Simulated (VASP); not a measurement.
# CsEu (P-6m2) in VASP: single point with LDA

Aim: the single point of CsEu with LDA.

Everything below comes from runs of VASP 6.6.1. Logs are shortened: lines on timing, memory, paths and dates and some standing lists are left out, and cuts for length are marked.

## Step 1: The cell of the first run

The structure is hexagonal, space group P-6m2 (No. 187). The conventional cell has a = 4.464 Å, b = 4.464 Å, c = 8.009 Å, α = 90.00°, β = 90.00°, γ = 120.00°. Within 5.9 Å of Cs (site symmetry -6m2) lie 6 Cs at 4.46 Å and 6 Eu at 4.76 Å. Within 5.9 Å of Eu (site symmetry -6m2) lie 6 Eu at 4.46 Å and 6 Cs at 4.76 Å.

## Step 2: Single point, LDA, collinear spin, ferromagnetic start

INCAR

```
SYSTEM = CsEu
PREC = Accurate ; ENCUT = 600
EDIFF = 1E-6 ; ISMEAR = -1
SIGMA = 0.05 ; LREAL = .False.
LASPH = .True. ; NELM = 200
ALGO = Normal ; ISIF = 2
LWAVE = .False. ; LCHARG = .False.
ISPIN = 2 ; MAGMOM = 0 7
LORBIT = 11 ; LMAXMIX = 6
GGA = CA ; NBANDS = 24
GGA_COMPAT = .False.
```

KPOINTS

```
regular mesh
0
Gamma
  12 12 5
  0 0 0
```

POSCAR

```
CsEu
1.0
    4.4644198847      0.0000000000      0.0000000000
   -2.2322099423      3.8663010333      0.0000000000
    0.0000000000      0.0000000000      8.0086310000
Cs Eu
1 1
Direct
    0.0000000000      0.0000000000      0.5000000000
    0.6666666667      0.3333333333      0.0000000000
```

Potentials or basis: VASP PAW PBE potentials, release 64 (Cs_sv, Eu).

The run is started by

```sh
$ cat potpaw_PBE.64/Cs_sv/POTCAR potpaw_PBE.64/Eu/POTCAR > POTCAR
$ mpirun -np 1 vasp_std > vasp.out
```

OUTCAR:

```text
SYSTEM = CsEu
   PREC = Accurate
   ENCUT = 600
   EDIFF = 1E-6
   ISMEAR = -1
   LREAL = .False.
   LASPH = .True.
   NELM = 200
   ISIF = 2
   ISPIN = 2
   LORBIT = 11
   GGA = CA

 ion  position               nearest neighbor table
   1  0.000  0.000  0.500-
   2  0.667  0.333  0.000-

  LATTYP: Found a hexagonal cell.
 ALAT       =     4.4644198847
 C/A-ratio  =     1.7938794304

  Lattice vectors:

 A1 = (   4.4644198847,   0.0000000000,   0.0000000000)
 A2 = (  -2.2322099423,   3.8663010333,   0.0000000000)
 A3 = (   0.0000000000,   0.0000000000,   8.0086310000)

Analysis of symmetry for initial positions (statically):
=====================================================================
 Subroutine PRICEL returns:
 Original cell was already a primitive cell.

 Routine SETGRP: Setting up the symmetry group for a
 hexagonal supercell.

 Subroutine GETGRP returns: Found 12 space group operations
 (whereof 12 operations were pure point group operations)
 out of a pool of 24 trial point group operations.

The static configuration has the point symmetry D_3h.

Analysis of symmetry for dynamics (positions and initial velocities):
=====================================================================
 Subroutine PRICEL returns:
 Original cell was already a primitive cell.

 Routine SETGRP: Setting up the symmetry group for a
 hexagonal supercell.

 Subroutine GETGRP returns: Found 12 space group operations
 (whereof 12 operations were pure point group operations)
 out of a pool of 24 trial point group operations.

The dynamic configuration has the point symmetry D_3h.

Analysis of structural, dynamic, and magnetic symmetry:
=====================================================================
 Subroutine PRICEL returns:
 Original cell was already a primitive cell.

 Routine SETGRP: Setting up the symmetry group for a
 hexagonal supercell.

 Subroutine GETGRP returns: Found 12 space group operations
 (whereof 12 operations were pure point group operations)
 out of a pool of 24 trial point group operations.

The overall configuration has the point symmetry D_3h.

 Subroutine INISYM returns: Found 12 space group operations
 (whereof 12 operations are pure point group operations),
 and found     1 'primitive' translations

----------------------------------------------------------------------------------------

                                     Primitive cell

  volume of cell :     138.2353

  direct lattice vectors                    reciprocal lattice vectors
     4.464419885  0.000000000  0.000000000     0.223993268  0.129322574  0.000000000
    -2.232209942  3.866301033  0.000000000     0.000000000  0.258645147  0.000000000
     0.000000000  0.000000000  8.008631000     0.000000000  0.000000000  0.124865286

  length of vectors
     4.464419885  4.464419885  8.008631000     0.258645147  0.258645147  0.124865286

  position of ions in fractional coordinates (direct lattice)
     0.000000000  0.000000000  0.500000000
     0.666666667  0.333333333  0.000000000

  ion indices of the primitive-cell ions
   primitive index   ion index
                 1           1
                 2           2

----------------------------------------------------------------------------------------

 KPOINTS: regular mesh

Automatic generation of k-mesh.
 Grid dimensions read from file:
 generate k-points for:   12   12    5

 Generating k-lattice:

  Cartesian coordinates                     Fractional coordinates (reciprocal lattice)
     0.018666106  0.010776881  0.000000000     0.083333333  0.000000000  0.000000000
     0.000000000  0.021553762  0.000000000     0.000000000  0.083333333  0.000000000
     0.000000000  0.000000000  0.024973057     0.000000000  0.000000000  0.200000000

  Length of vectors
     0.021553762  0.021553762  0.024973057

  Shift w.r.t. Gamma in fractional coordinates (k-lattice)
     0.000000000  0.000000000  0.000000000

 Subroutine IBZKPT returns following result:
 ===========================================

 Found     57 irreducible k-points:

 Following reciprocal coordinates:
            Coordinates               Weight
  0.000000  0.000000  0.000000      1.000000
  0.083333  0.000000  0.000000      6.000000
  0.166667 -0.000000  0.000000      6.000000
  0.250000 -0.000000  0.000000      6.000000
  0.333333 -0.000000  0.000000      6.000000
  0.416667 -0.000000  0.000000      6.000000
[... 16 lines left out ...]
  0.250000 -0.000000  0.200000     12.000000
  0.333333 -0.000000  0.200000     12.000000
 [... further k-points ...]
   k-points           NKPTS =     57   k-points in BZ     NKDIM =     57   number of bands    NBANDS=     24
   number of dos      NEDOS =    301   number of ions     NIONS =      2
   total plane-waves  NPLWV =  82944
   dimension x,y,z NGX =    36 NGY =   36 NGZ =   64
   dimension x,y,z NGXF=    72 NGYF=   72 NGZF=  128
   ions per type =               1   1
   NGX,Y,Z   is equivalent  to a cutoff of  13.41, 13.41, 13.29 a.u.
   NGXF,Y,Z  is equivalent  to a cutoff of  26.81, 26.81, 26.57 a.u.
 SYSTEM =  CsEu
   PREC   = accura    normal or accurate (medium, high low for compatibility)
   ISTART =      0    job   : 0-new  1-cont  2-samecut
   ICHARG =      2    charge: 1-file 2-atom 10-const
   ISPIN  =      2    spin polarized calculation?
   LNONCOLLINEAR =      F non collinear calculations
   LSORBIT =      F    spin-orbit coupling
   LASPH  =      T    aspherical Exc in radial PAW
   ENCUT  =  600.0 eV  44.10 Ry    6.64 a.u.   8.92  8.92 16.00*2*pi/ulx,y,z
   NELM   =    200;   NELMIN=  2; NELMDL= -5     # of ELM steps
   EDIFF  = 0.1E-05   stopping-criterion for ELM
   LREAL  =      F    real-space projection
   EDIFFG = 0.1E-04   stopping-criterion for IOM
   NSW    =      0    number of steps for IOM
   IBRION =     -1    ionic relax: 0-MD 1-quasi-New 2-CG
   NFREE  =      0    steps in history (QN), initial steepest desc. (CG)
   ISIF   =      2    stress and relaxation
   ISYM   =      2    0-nonsym 1-usesym 2-fastsym
   POTIM  = 0.5000    time-step for ionic-motion
   TEBEG  =    0.0;   TEEND  =   0.0 temperature during run
   PSTRESS=    0.0 pullay stress
   NELECT =      26.0000    total number of electrons
   NUPDOWN=      -1.0000    fix difference up-down
   EMIN   =  10.00;   EMAX   =-10.00  energy-range for DOS
   EFERMI =   0.00;   METHOD = LEGACY
   ISMEAR =    -1;   SIGMA  =   0.05  broadening in eV -4-tet -1-fermi 0-gaus
   EFERMI_NEDOS =   21; number of points for ismear=-14 and -15
   IALGO  =     38    algorithm
   IMIX   =      4    mixing-type and parameters
     AMIX     =   0.40;   BMIX     =  1.00
     AMIX_MAG =   1.60;   BMIX_MAG =  1.00
  volume/ion in A,a.u.               =      69.12       466.43
  Fermi-wavevector in a.u.,A,eV,Ry     =   0.937979  1.772523 11.970459  0.879804
  Thomas-Fermi vector in A             =   2.065144
   LORBIT       =     11    0 simple, 1 ext, 2 COOP (PROOUT), +10 PAW based schemes
   GGA     = CA    functional components
   LHFCALC =     F    Hartree Fock is set to
   AEXX    =    0.0000 exact exchange contribution
   IVDW    =     0    specifies the selected vdW correction
   LEPSILON=     F    determine dielectric tensor
   LRPA    =     F    only Hartree local field effects (RPA)
 spin polarized calculation
  energy-cutoff  :      600.00
  volume of cell :      138.24
 maximum number of plane-waves:      4650
 NGX is ok and might be reduce to    36
   NGX = 17   NGY = 17   NGZ = 31

 number of electron      26.0000000 magnetization       7.4785005

 Free energy of the ion-electron system (eV)
  ---------------------------------------------------
  ext. energy  EPLUGINS =         0.00000000
  ---------------------------------------------------
  free energy    TOTEN  =       -11.62922934 eV

  energy without entropy =      -11.60440993  energy(sigma->0) =      -11.61681963

 E-fermi :   1.0271     XC(G=0):  -7.2054

 val. band max:        1.0263795668   @ k =   0.3333   0.1667   0.2000
 cond. band min:       1.0292849981   @ k =   0.3333   0.3333   0.4000
 fundamental gap:      0.0029054313
 Fermi energy:         1.0271200600

 spin component 1

 k-point     1 :       0.0000    0.0000    0.0000
  band No.  band energies     occupation
      1     -40.8093      1.00000
      2     -22.4183      1.00000
      3     -19.8098      1.00000
      4     -19.7186      1.00000
      5     -19.7186      1.00000
      6      -9.2461      1.00000
[... 16 lines left out ...]
     23       3.4328      0.00000
     24       4.1019      0.00000
[... 598 lines left out ...]
      2     -22.3739      1.00000
      3     -19.8018      1.00000
      4     -19.7815      1.00000
      5     -19.7343      1.00000
      6      -9.4867      1.00000
[... 16 lines left out ...]
     23       3.6691      0.00000
     24       4.1323      0.00000

 [... further k-points ...]

 spin component 2

 k-point     1 :       0.0000    0.0000    0.0000
  band No.  band energies     occupation
      1     -37.9251      1.00000
      2     -22.4065      1.00000
      3     -17.6410      1.00000
      4     -17.5365      1.00000
      5     -17.5365      1.00000
      6      -9.2187      1.00000
[... 16 lines left out ...]
     23       4.9707      0.00000
     24       4.9707      0.00000
[... 598 lines left out ...]
      2     -22.3624      1.00000
      3     -17.6297      1.00000
      4     -17.6209      1.00000
      5     -17.5572      1.00000
      6      -9.4656      1.00000
[... 16 lines left out ...]
     23       4.9843      0.00000
     24       5.1178      0.00000

 [... further k-points ...]

------------------------ aborting loop because EDIFF is reached ----------------------------------------

  FORCE on cell =-STRESS in cart. coord.  units (eV):
  Direction    XX          YY          ZZ          XY          YZ          ZX
  --------------------------------------------------------------------------------------
  -------------------------------------------------------------------------------------
  Total       -1.0221829     -1.0221829     -0.9271009     -0.0000000      0.0000000      0.0000000
  in kB      -11.8473223    -11.8473223    -10.7453012     -0.0000000      0.0000000      0.0000000
  external PRESSURE =     -11.4799819 kB  Pullay stress =       0.0000000 kB

 VOLUME and BASIS-vectors are now :
 -----------------------------------------------------------------------------
  energy-cutoff  :      600.00
  volume of cell :      138.24
      direct lattice vectors                 reciprocal lattice vectors
     4.464419885  0.000000000  0.000000000     0.223993268  0.129322574  0.000000000
    -2.232209942  3.866301033  0.000000000     0.000000000  0.258645147  0.000000000
     0.000000000  0.000000000  8.008631000     0.000000000  0.000000000  0.124865286

 POSITION                                       TOTAL-FORCE (eV/Angst)
 -----------------------------------------------------------------------------------
      0.00000      0.00000      4.00432        -0.000000     -0.000000      0.000000
      2.23221      1.28877      0.00000         0.000000      0.000000      0.000000
 -----------------------------------------------------------------------------------
    total drift:                               -0.000000      0.000000      0.000000

  FREE ENERGIE OF THE ION-ELECTRON SYSTEM (eV)
  ---------------------------------------------------
  free  energy   TOTEN  =       -11.6292293385 eV

  energy  without entropy=      -11.6044099314  energy(sigma->0) =      -11.61681963

 total charge

# of ion       s       p       d       f       tot
--------------------------------------------------
    1        1.913   4.618   0.034   0.000   6.565
    2        2.082   5.668   0.147   6.772  14.669
--------------------------------------------------
tot          3.995  10.286   0.181   6.772  21.234

 magnetization (x)

# of ion       s       p       d       f       tot
--------------------------------------------------
    1        0.004   0.002   0.007   0.000   0.013
    2        0.002  -0.084   0.084   6.772   6.774
--------------------------------------------------
tot          0.006  -0.082   0.091   6.772   6.787
```

It took 12 min on 1 thread of AMD EPYC 9R45 (Zen 5), shared host; peak memory 0.5 GiB.

Results:

```yaml
Free_energy: -11.6292 eV
Pressure: -1.1 GPa
Net_moment: 7.48 μB per cell
Site_moments: Cs +0.01; Eu +6.77 μB
Valence_electrons_inside_the_program's_atomic_spheres: Cs 6.57; Eu 14.67
```

Stress tensor (GPa, compression positive):
```
-1.18  0.00  0.00
 0.00 -1.18  0.00
 0.00  0.00 -1.07
```

Levels at points of the mesh, in eV from the Fermi level:
Spin up:
| k point | band 15 | band 16 | band 17 | band 18 | band 19 | band 20 |
| --- | --- | --- | --- | --- | --- | --- |
| (0.00, 0.00, 0.00) | -0.49 | -0.49 | -0.46 | 0.48 | 1.45 | 1.45 |
| (0.50, 0.00, 0.00) | -0.49 | -0.48 | -0.12 | 0.02 | 0.48 | 1.19 |
Spin down:
```
           k point  band 6  band 7  band 8  band 9  band 10  band 11  band 12  band 13
(0.00, 0.00, 0.00)  -10.25   -9.98   -9.98   -2.72    -0.52     0.79     1.93     2.26
(0.50, 0.00, 0.00)  -10.65  -10.13  -10.13   -0.46     0.18     0.41     0.86     1.55
```

Caveat: the PAW data sets were made with another functional, which shifts forces and pressure a little; spin-orbit coupling is left out, which moves the levels of the heavy elements; without U or exact exchange the f levels are misplaced, which can close gaps and shift moments and volumes. The state reached can hang on the start; a lower one may exist.
